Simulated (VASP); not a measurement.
# MoS2 (P6_3/mmc) in VASP: further runs, part 2 of 2

VASP 6.6.1. The steps go on from the part before.

## 3. Single point, PBEsol

INCAR

```
SYSTEM = MoS2
PREC = Accurate
ENCUT = 520
EDIFF = 1E-6
ISMEAR = 1
SIGMA = 0.139
LREAL = .False.
LASPH = .True.
NELM = 60
ALGO = Normal
ISIF = 2
LWAVE = .False.
LCHARG = .False.
GGA = PS
NBANDS = 35
```

KPOINTS

```
regular mesh
0
Gamma
  12 12 2
  0 0 0
```

POSCAR

```
MoS2
1.0
    3.1731000000      0.0000000000      0.0000000000
   -1.5865500000      2.7479852087      0.0000000000
    0.0000000000      0.0000000000     12.5702639933
Mo S
2 4
Direct
    0.3333333333      0.6666666667      0.2500000000
    0.6666666667      0.3333333333      0.7500000000
    0.3333333333      0.6666666667      0.6259932117
    0.6666666667      0.3333333333      0.1259932117
    0.3333333333      0.6666666667      0.8740067883
    0.6666666667      0.3333333333      0.3740067883
```

Potentials or basis: VASP PAW PBE potentials, release 64 (Mo_sv, S).

Command:

```
cat potpaw_PBE.64/Mo_sv/POTCAR potpaw_PBE.64/S/POTCAR > POTCAR
mpirun -np 1 vasp_std > vasp.out
```

OUTCAR:

```text
SYSTEM = MoS2
   PREC = Accurate
   ENCUT = 520
   EDIFF = 1E-6
   ISMEAR = 1
   LREAL = .False.
   LASPH = .True.
   NELM = 60
   ISIF = 2
   GGA = PS

 ion  position               nearest neighbor table
   1  0.333  0.667  0.250-   4 2.41   6 2.41   4 2.41   6 2.41   4 2.41   6 2.41
   2  0.667  0.333  0.750-   3 2.41   5 2.41   3 2.41   5 2.41   3 2.41   5 2.41
   3  0.333  0.667  0.626-   2 2.41   2 2.41   2 2.41
   4  0.667  0.333  0.126-   1 2.41   1 2.41   1 2.41
   5  0.333  0.667  0.874-   2 2.41   2 2.41   2 2.41
   6  0.667  0.333  0.374-   1 2.41   1 2.41   1 2.41

  LATTYP: Found a hexagonal cell.
 ALAT       =     3.1731000000
 C/A-ratio  =     3.9615089324

  Lattice vectors:

 A1 = (   3.1731000000,   0.0000000000,   0.0000000000)
 A2 = (  -1.5865500000,   2.7479852087,   0.0000000000)
 A3 = (   0.0000000000,   0.0000000000,  12.5702639933)

Analysis of symmetry for initial positions (statically):
=====================================================================
 Subroutine PRICEL returns:
 Original cell was already a primitive cell.

 Routine SETGRP: Setting up the symmetry group for a
 hexagonal supercell.

 Subroutine GETGRP returns: Found 24 space group operations
 (whereof 12 operations were pure point group operations)
 out of a pool of 24 trial point group operations.

The static configuration has the point symmetry D_3d.
 The point group associated with its full space group is D_6h.

Analysis of symmetry for dynamics (positions and initial velocities):
=====================================================================
 Subroutine PRICEL returns:
 Original cell was already a primitive cell.

 Routine SETGRP: Setting up the symmetry group for a
 hexagonal supercell.

 Subroutine GETGRP returns: Found 24 space group operations
 (whereof 12 operations were pure point group operations)
 out of a pool of 24 trial point group operations.

The dynamic configuration has the point symmetry D_3d.
 The point group associated with its full space group is D_6h.

 Subroutine INISYM returns: Found 24 space group operations
 (whereof 12 operations are pure point group operations),
 and found     1 'primitive' translations

----------------------------------------------------------------------------------------

                                     Primitive cell

  volume of cell :     109.6081

  direct lattice vectors                    reciprocal lattice vectors
     3.173100000  0.000000000  0.000000000     0.315149223  0.181951489  0.000000000
    -1.586550000  2.747985209  0.000000000     0.000000000  0.363902978  0.000000000
     0.000000000  0.000000000 12.570263993     0.000000000  0.000000000  0.079552824

  length of vectors
     3.173100000  3.173100000 12.570263993     0.363902978  0.363902978  0.079552824

  position of ions in fractional coordinates (direct lattice)
     0.333333333  0.666666667  0.250000000
     0.666666667  0.333333333  0.750000000
     0.333333333  0.666666667  0.625993212
     0.666666667  0.333333333  0.125993212
     0.333333333  0.666666667  0.874006788
     0.666666667  0.333333333  0.374006788

  ion indices of the primitive-cell ions
   primitive index   ion index
[... 26 lines left out ...]
     0.000000000  0.000000000  0.000000000

 Subroutine IBZKPT returns following result:
 ===========================================

 Found     38 irreducible k-points:

 Following reciprocal coordinates:
            Coordinates               Weight
  0.000000  0.000000  0.000000      1.000000
  0.083333  0.000000  0.000000      6.000000
  0.166667 -0.000000  0.000000      6.000000
  0.250000 -0.000000  0.000000      6.000000
  0.333333 -0.000000  0.000000      6.000000
  0.416667  0.000000  0.000000      6.000000
[... 16 lines left out ...]
  0.250000 -0.000000  0.500000      6.000000
  0.333333 -0.000000  0.500000      6.000000
 [... further k-points ...]
   k-points           NKPTS =     38   k-points in BZ     NKDIM =     38   number of bands    NBANDS=     35
   number of dos      NEDOS =    301   number of ions     NIONS =      6
   total plane-waves  NPLWV =  55296
   dimension x,y,z NGX =    24 NGY =   24 NGZ =   96
   dimension x,y,z NGXF=    48 NGYF=   48 NGZF=  192
   ions per type =               2   4
   NGX,Y,Z   is equivalent  to a cutoff of  12.57, 12.57, 12.70 a.u.
   NGXF,Y,Z  is equivalent  to a cutoff of  25.15, 25.15, 25.39 a.u.
 SYSTEM =  MoS2
   PREC   = accura    normal or accurate (medium, high low for compatibility)
   ISTART =      0    job   : 0-new  1-cont  2-samecut
   ICHARG =      2    charge: 1-file 2-atom 10-const
   ISPIN  =      1    spin polarized calculation?
   LNONCOLLINEAR =      F non collinear calculations
   LSORBIT =      F    spin-orbit coupling
   LASPH  =      T    aspherical Exc in radial PAW
   ENCUT  =  520.0 eV  38.22 Ry    6.18 a.u.   5.90  5.90 23.37*2*pi/ulx,y,z
   NELM   =     60;   NELMIN=  2; NELMDL= -5     # of ELM steps
   EDIFF  = 0.1E-05   stopping-criterion for ELM
   LREAL  =      F    real-space projection
   EDIFFG = 0.1E-04   stopping-criterion for IOM
   NSW    =      0    number of steps for IOM
   IBRION =     -1    ionic relax: 0-MD 1-quasi-New 2-CG
   NFREE  =      0    steps in history (QN), initial steepest desc. (CG)
   ISIF   =      2    stress and relaxation
   ISYM   =      2    0-nonsym 1-usesym 2-fastsym
   POTIM  = 0.5000    time-step for ionic-motion
   TEBEG  =    0.0;   TEEND  =   0.0 temperature during run
   PSTRESS=    0.0 pullay stress
   NELECT =      52.0000    total number of electrons
   NUPDOWN=      -1.0000    fix difference up-down
   EMIN   =  10.00;   EMAX   =-10.00  energy-range for DOS
   EFERMI =   0.00;   METHOD = LEGACY
   ISMEAR =     1;   SIGMA  =   0.14  broadening in eV -4-tet -1-fermi 0-gaus
   EFERMI_NEDOS =   21; number of points for ismear=-14 and -15
   IALGO  =     38    algorithm
   IMIX   =      4    mixing-type and parameters
     AMIX     =   0.40;   BMIX     =  1.00
     AMIX_MAG =   1.60;   BMIX_MAG =  1.00
  volume/ion in A,a.u.               =      18.27       123.28
  Fermi-wavevector in a.u.,A,eV,Ry     =   1.276816  2.412833 22.181033  1.630260
  Thomas-Fermi vector in A             =   2.409451
   LORBIT       =      0    0 simple, 1 ext, 2 COOP (PROOUT), +10 PAW based schemes
   GGA     = PS    functional components
   LHFCALC =     F    Hartree Fock is set to
   AEXX    =    0.0000 exact exchange contribution
   IVDW    =     0    specifies the selected vdW correction
   LEPSILON=     F    determine dielectric tensor
   LRPA    =     F    only Hartree local field effects (RPA)
 non-spin polarized calculation
 Methfessel and Paxton  Order N= 1 SIGMA  =   0.14
  energy-cutoff  :      520.00
  volume of cell :      109.61
 maximum number of plane-waves:      2978
 NGX is ok and might be reduce to    24

 number of electron      52.0000001 magnetization

 Free energy of the ion-electron system (eV)
  ---------------------------------------------------
  ext. energy  EPLUGINS =         0.00000000
  ---------------------------------------------------
  free energy    TOTEN  =       -46.88370671 eV

  energy without entropy =      -46.88380696  energy(sigma->0) =      -46.88374013

 E-fermi :   7.1672     XC(G=0): -10.8335

 val. band max:        7.0732765151   @ k =   0.0000   0.0000   0.0000
 cond. band min:       8.0380363513   @ k =   0.1667   0.1667   0.0000
 fundamental gap:      0.9647598362
 Fermi energy:         7.1671669458

 k-point     1 :       0.0000    0.0000    0.0000
  band No.  band energies     occupation
      1     -54.2904      2.00000
      2     -54.2904      2.00000
      3     -28.4762      2.00000
      4     -28.4761      2.00000
      5     -28.2520      2.00000
      6     -28.2520      2.00000
[... 901 lines left out ...]
     34      10.5952      0.00000
     35      13.8056      0.00000

 [... further k-points ...]
[... 5 lines left out ...]
  --------------------------------------------------------------------------------------
  -------------------------------------------------------------------------------------
  Total       -2.2731003     -2.2731003     -1.2903851      0.0000000      0.0000000      0.0000000
  in kB      -33.2266562    -33.2266562    -18.8619842      0.0000000      0.0000000      0.0000000
  external PRESSURE =     -28.4384322 kB  Pullay stress =       0.0000000 kB

 VOLUME and BASIS-vectors are now :
 -----------------------------------------------------------------------------
  energy-cutoff  :      520.00
  volume of cell :      109.61
      direct lattice vectors                 reciprocal lattice vectors
     3.173100000  0.000000000  0.000000000     0.315149223  0.181951489  0.000000000
    -1.586550000  2.747985209  0.000000000     0.000000000  0.363902978  0.000000000
     0.000000000  0.000000000 12.570263993     0.000000000  0.000000000  0.079552824

 POSITION                                       TOTAL-FORCE (eV/Angst)
 -----------------------------------------------------------------------------------
     -0.00000      1.83199      3.14257        -0.000000      0.000000      0.000000
      1.58655      0.91600      9.42770         0.000000     -0.000000      0.000000
     -0.00000      1.83199      7.86890         0.000000      0.000000      0.198019
      1.58655      0.91600      1.58377        -0.000000     -0.000000      0.198019
     -0.00000      1.83199     10.98650         0.000000     -0.000000     -0.198019
      1.58655      0.91600      4.70136        -0.000000     -0.000000     -0.198019
 -----------------------------------------------------------------------------------
    total drift:                               -0.000000      0.000000     -0.000000

  FREE ENERGIE OF THE ION-ELECTRON SYSTEM (eV)
  ---------------------------------------------------
  free  energy   TOTEN  =       -46.8837067105 eV

  energy  without entropy=      -46.8838069635  energy(sigma->0) =      -46.88374013
```

Run time: 88 s. Hardware: 1 thread of Intel Xeon Platinum 8488C (Sapphire Rapids), shared host; peak memory 0.28 GiB.

What came out:

```
Free energy            : -46.8837 eV
Pressure               : -2.8 GPa
Largest force          : 0.198 eV/Å
Band gap on the k mesh : 0.96 eV (least direct gap 1.65 eV)
```

Forces in eV/Å, atoms in the order of the input:
```
Mo   0.000  0.000  0.000
Mo   0.000  0.000  0.000
S    0.000  0.000  0.198
S    0.000  0.000  0.198
S    0.000  0.000 -0.198
S    0.000  0.000 -0.198
```

Levels at points of the mesh, in eV from the valence-band top:
| k point | band 24 | band 25 | band 26 | band 27 | band 28 | band 29 |
| --- | --- | --- | --- | --- | --- | --- |
| (0.00, 0.00, 0.00) | -1.28 | -1.07 | 0.00 | 2.16 | 2.16 | 2.18 |
| (0.50, 0.00, 0.00) | -1.51 | -1.34 | -1.24 | 1.65 | 1.68 | 2.06 |
| (0.00, 0.00, 0.50) | -2.12 | -0.27 | -0.27 | 2.17 | 2.17 | 2.17 |
| (0.50, 0.00, 0.50) | -1.58 | -1.29 | -1.29 | 1.66 | 1.66 | 2.18 |

Caveat: the PAW data sets were made with another functional, which shifts forces and pressure a little; this functional lacks dispersion, which binds layers or chains, so the pressure and a relaxed spacing across them are unreliable. A k mesh can miss the band edges.

## 4. Single point, PBEsol

This run uses another cell than the first one, of 20.73 Å³/atom.

INCAR

```
SYSTEM = MoS2
  PREC = Accurate
  ENCUT = 520
  EDIFF = 1E-7
  ISMEAR = 1
  SIGMA = 0.149
  LREAL = .False.
  LASPH = .True.
  NELM = 60
  ALGO = Normal
  ISIF = 2
  LWAVE = .False.
  LCHARG = .False.
  GGA = PS
  NBANDS = 35
```

KPOINTS is that of step 3.

POSCAR: that of step 3 with these lines changed.

```diff
@@ -2,5 +2,5 @@
 1.0
-    3.1731000000      0.0000000000      0.0000000000
-   -1.5865500000      2.7479852087      0.0000000000
-    0.0000000000      0.0000000000     12.5702639933
+    3.2987000000      0.0000000000      0.0000000000
+   -1.6493500000      2.8567579994      0.0000000000
+    0.0000000000      0.0000000000     13.1988000000
 Mo S
```

Command:

```
cat potpaw_PBE.64/Mo_sv/POTCAR potpaw_PBE.64/S/POTCAR > POTCAR
mpirun -np 1 vasp_std > vasp.out
```

Wall time 2.8 min (1 thread of Intel Xeon 8481C, shared host); peak memory 0.33 GiB.

It converged, with:

- Free energy: -45.9325 eV
- Pressure: -16.2 GPa
- Largest force: 1.989 eV/Å
- Band gap on the k mesh: 1.03 eV (least direct gap 1.43 eV)

Forces in eV/Å, atoms in the order of the input:
```
Mo   0.000  0.000  0.000
Mo   0.000  0.000  0.000
S    0.000  0.000  1.989
S    0.000  0.000  1.989
S    0.000  0.000 -1.989
S    0.000  0.000 -1.989
```

Stress tensor (GPa, compression positive):
```
-15.65   0.00   0.00
  0.00 -15.65   0.00
  0.00   0.00 -17.37
```

Levels at points of the mesh, in eV from the valence-band top:
| k point | band 24 | band 25 | band 26 | band 27 | band 28 | band 29 |
| --- | --- | --- | --- | --- | --- | --- |
| (0.00, 0.00, 0.00) | -1.18 | -0.72 | 0.00 | 2.03 | 2.03 | 2.05 |
| (0.50, 0.00, 0.00) | -1.27 | -1.01 | -0.93 | 1.53 | 1.56 | 1.89 |
| (0.00, 0.00, 0.50) | -1.69 | -0.20 | -0.20 | 2.03 | 2.03 | 2.03 |
| (0.50, 0.00, 0.50) | -1.32 | -0.97 | -0.97 | 1.54 | 1.54 | 1.97 |

Caveat: the cell stands under tension; the PAW data sets were made with another functional, which shifts forces and pressure a little; this functional lacks dispersion, which binds layers or chains, so the pressure and a relaxed spacing across them are unreliable.

## 5. Overview

| cell | smearing | gap on the mesh (eV) | pressure (GPa) | largest force (eV/Å) |
| --- | --- | --- | --- | --- |
| a = 3.110, b = 3.110, c = 13.073 Å, angles 90.0, 90.0, 120.0°, 6 atoms | methfessel-paxton 0.171 eV | 1.19 | -3.2 | 0.92 |
| a = 3.173, b = 3.173, c = 12.570 Å, angles 90.0, 90.0, 120.0°, 6 atoms | methfessel-paxton 0.139 eV | 0.96 | -2.8 | 0.20 |
| a = 3.299, b = 3.299, c = 13.199 Å, angles 90.0, 90.0, 120.0°, 6 atoms | methfessel-paxton 0.149 eV | 1.03 | -16.2 | 1.99 |

Alike in all rows: task single point; level PBEsol; potentials or basis VASP PAW PBE potentials, release 64 (Mo_sv, S); no spin polarisation; k mesh 12 × 12 × 2; cutoff (eV) 520.

Caveats: the PAW data sets were made with another functional, which shifts forces and pressure a little; this functional lacks dispersion, which binds layers or chains, so the pressure and a relaxed spacing across them are unreliable; the stress differs along the axes, from -9 to -0 GPa (at least some runs); the cell stands under tension (at least some runs).

Total energies depend on the potentials used, so only differences within one code and one set of settings carry meaning.
